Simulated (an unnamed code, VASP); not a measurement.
# BaRh2Pb2 in VASP and in the unnamed code

```
Ba Rh Pb
1.0
     4.44076    0.00000    0.00000
    -2.22038    3.84581    0.00000
     0.00000    0.00000    7.28382
Ba Rh Pb
1 2 2
Direct
  0.00000 0.00000 0.00000
  0.33330 0.66670 0.62250
  0.66670 0.33330 0.37750
  0.33330 0.66670 0.25290
  0.66670 0.33330 0.74710
```

Alike in both runs: task single point; functional LDA; k mesh 9 × 9 × 5; no spin polarisation.

|  | VASP | unnamed code |
| --- | --- | --- |
| version | VASP 6.6.1 | unnamed code |
| potentials or method | VASP PAW LDA potentials, release 64 (Ba_sv, Rh_pv, Pb_d), cutoff 520 eV | PAW plane waves |
| occupations | fermi-dirac, width 0.1 eV | fermi-dirac |
| valence electrons in the cell | 68 | 72 |

|  | VASP | unnamed code | unnamed code less VASP |
| --- | --- | --- | --- |
| pressure (GPa) | 1.7 | 1.1 | -0.63 |
| traceless stress, the component that is largest in VASP (GPa) | 0.77 | 0.71 | -0.058 |
| rms of the force components (eV/Å) | 0.733 | 0.716 | -0.0172 |

LDA's correlation is that of Perdew and Zunger in VASP and of Perdew and Wang (1992) in the unnamed code. Atom by atom the forces differ by 0.017 eV/Å (rms over components). VASP's potentials hold 68 valence electrons a cell and the unnamed code's 72, so a difference there can come from the potentials and not from the codes. The unnamed code's warnings: structure snapped to symmetry.

Spin-orbit coupling is off throughout.
